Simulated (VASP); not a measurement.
InAg3:

```xyz
4
Lattice="3.0855 0.0000 0.0000 -1.5428 2.6721 0.0000 0.0000 0.0000 9.4733" Properties=species:S:1:pos:R:3 pbc="T T T"
In    0.0000    0.0000    0.0000
Ag    0.0000    0.0000    4.7366
Ag    0.0000    1.7814    2.3986
Ag    0.0000    1.7814    7.0747
```

```yaml
Program: VASP 6.6.1
Task: relaxation of cell and atoms
Functional: PBEsol
Potentials_or_basis: VASP PAW PBE potentials, release 64 (In_d, Ag)
Cutoff: 500 eV
k_mesh: 9 × 9 × 3
Occupations: fermi-dirac, width 0.1 eV
Spin: no spin polarisation
```

At the start: pressure -5.7 GPa; volume 19.53 Å³/atom.

Task: Where does the relaxation end?

Result: Over 5 steps the energy falls by 28.1 meV/atom and the volume is 18.14 Å³/atom (-7.1 %); space group P-6m2 (No. 187, to 0.1 Å) before and after.

Step by step:
```csv
step,energy change (eV),largest force (eV/Å),pressure (GPa),volume (Å³)
1,0.0000,0.1805,-5.69,78.11
2,-0.0914,0.1014,2.96,70.52
3,-0.1092,0.1305,0.04,72.53
4,-0.1107,0.0974,0.04,72.53
5,-0.1126,0.0044,0.06,72.54
```

Final structure:
```yaml
crystal:
  lattice:
    - [3.00566, 0.00000, 0.00000]
    - [-1.50283, 2.60298, 0.00000]
    - [0.00000, 0.00000, 9.27243]
  atoms:
    - { symbol: In, position: [0.00000, 0.00000, 0.00000] }
    - { symbol: Ag, position: [0.00000, 0.00000, 0.50000] }
    - { symbol: Ag, position: [0.33333, 0.66667, 0.25636] }
    - { symbol: Ag, position: [0.33333, 0.66667, 0.74364] }
```

Caveat: the PAW data sets were made with another functional, which shifts forces and pressure a little.

Timing: the PBEsol cell relaxation behind this (4 atoms in its input) needed 2.3 min of wall time on one MPI rank of Intel Xeon Platinum 8259CL (Skylake/Cascade Lake). Command: `mpirun -np 1 vasp_std > vasp.out`. The host was shared with other jobs.
